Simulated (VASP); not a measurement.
## SiC: single point with LDA

Crystal: SiC.

```
CELL_PARAMETERS angstrom
3.07600 0.00000 0.00000
-1.53800 2.66389 0.00000
0.00000 0.00000 5.04800
ATOMIC_POSITIONS crystal
Si 0.37556 0.75113 0.00000
Si 0.62444 0.24887 0.50000
C 0.29502 0.59003 0.38500
C 0.70498 0.40997 0.88500
```

This cell differs from its parent crystal: atoms displaced along a vibrational mode.

```
Program             : VASP 6.6.1
Task                : single point
Functional          : LDA
Potentials or basis : VASP PAW LDA potentials, release 64 (Si, C)
Cutoff              : 520 eV
k mesh              : 12 × 12 × 6
Occupations         : gaussian, width 0.05 eV
Spin                : no spin polarisation
```

The pressure is -4.4 GPa and the largest force is 1.811 eV/Å. The band gap on the k mesh is 1.57 eV (least direct gap 3.75 eV).

Forces in eV/Å, atoms in the order of the input:
```
Si   0.000 -1.649  0.748
Si   0.000  1.649  0.748
C    0.000  0.597 -0.748
C    0.000 -0.597 -0.748
```

Stress tensor (GPa, compression positive):
```
 0.22  0.00  0.00
 0.00 -8.41  0.00
 0.00  0.00 -5.03
```

Levels at points of the mesh, in eV from the valence-band top:
```tsv
k point	band 6	band 7	band 8	band 9	band 10	band 11
(0.00, 0.00, 0.00)	-1.14	-0.17	0.00	4.39	5.21	5.39
(0.50, 0.00, 0.00)	-3.70	-3.52	-2.12	2.46	4.20	6.09
(0.00, 0.50, 0.00)	-3.73	-3.11	-1.65	2.46	2.54	6.04
(0.00, 0.00, 0.50)	-1.36	-1.06	-1.06	5.23	5.23	6.55
(0.50, 0.00, 0.50)	-3.21	-2.09	-2.09	2.50	2.50	4.52
(0.00, 0.50, 0.50)	-2.87	-2.59	-2.59	2.62	2.62	4.68
```

Wall time 32 s on 1 thread of Intel(R) Xeon(R) 6975P-C (Granite Rapids) (shared host), peak memory 0.2 GiB.

Caveat: the cell differs from its parent crystal (atoms displaced along a vibrational mode); the stress differs along the axes, from -8 to 0 GPa; forces of over 1 eV/Å act on the atoms, so gaps and moduli don't describe the material at rest. A k mesh can miss the band edges.
